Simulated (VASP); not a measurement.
# Ta2SiO3: single point with PBE

The system is Ta2SiO3.

```xyz
6
Lattice="2.9608 0.0000 0.0000 0.0000 2.9608 0.0000 0.0000 0.0000 8.5599" Properties=species:S:1:pos:R:3 pbc="T T T"
Ta    1.4804    1.4804    6.1801
Ta    1.4804    1.4804    2.3798
Si    0.0000    0.0000    0.0000
O     0.0000    0.0000    5.8566
O     0.0000    0.0000    2.7033
O     1.4804    1.4804    4.2800
```

The cell was generated, and may not be a known phase.

```json
{
  "Program": "VASP 6.6.1",
  "Task": "single point",
  "Functional": "PBE",
  "Potentials or basis": "VASP PAW PBE potentials, release 64 (Ta_sv_GW, Si, O)",
  "Cutoff": "700 eV",
  "k mesh": "4 × 4 × 1",
  "Occupations": "gaussian, width 0.15 eV",
  "Spin": "no spin polarisation",
  "Dipole correction": "no",
  "Further INCAR settings": "ALGO = Normal; EDIFF = 1e-06; NBANDS = 33"
}
```

```yaml
Pressure: -0.4 GPa
Largest_force: 0.034 eV/Å
Band_gap_on_the_k_mesh: zero (bands 24 and 25 overlap by 2.32 eV)
```

Forces in eV/Å, atoms in the order of the input:
```
Ta   0.000  0.000 -0.001
Ta   0.000  0.000  0.001
Si   0.000  0.000  0.000
O    0.000  0.000  0.034
O    0.000  0.000 -0.034
O    0.000  0.000  0.000
```

Levels at points of the mesh, in eV from the Fermi level:
```tsv
k point	band 21	band 22	band 23	band 24	band 25	band 26	band 27	band 28
(0.00, 0.00, 0.00)	-3.13	-2.63	-2.63	-0.80	2.15	2.15	2.63	2.63
(0.50, 0.00, 0.00)	-2.93	-2.15	0.13	1.32	2.47	2.64	2.79	3.44
(0.50, 0.50, 0.00)	-2.54	-2.25	-2.25	-1.00	-1.00	0.58	2.83	3.02
```

Wall time 61 s on 1 thread of Intel(R) Xeon(R) Platinum 8259CL CPU @ 2.50GHz (Skylake/Cascade Lake), on a shared host, peak memory 0.25 GiB.

Caveat: the k points lie up to 0.73 Å⁻¹ apart, too coarse for converged energies and pressures of a metal; spin-orbit coupling is left out, which moves the levels of the heavy elements.
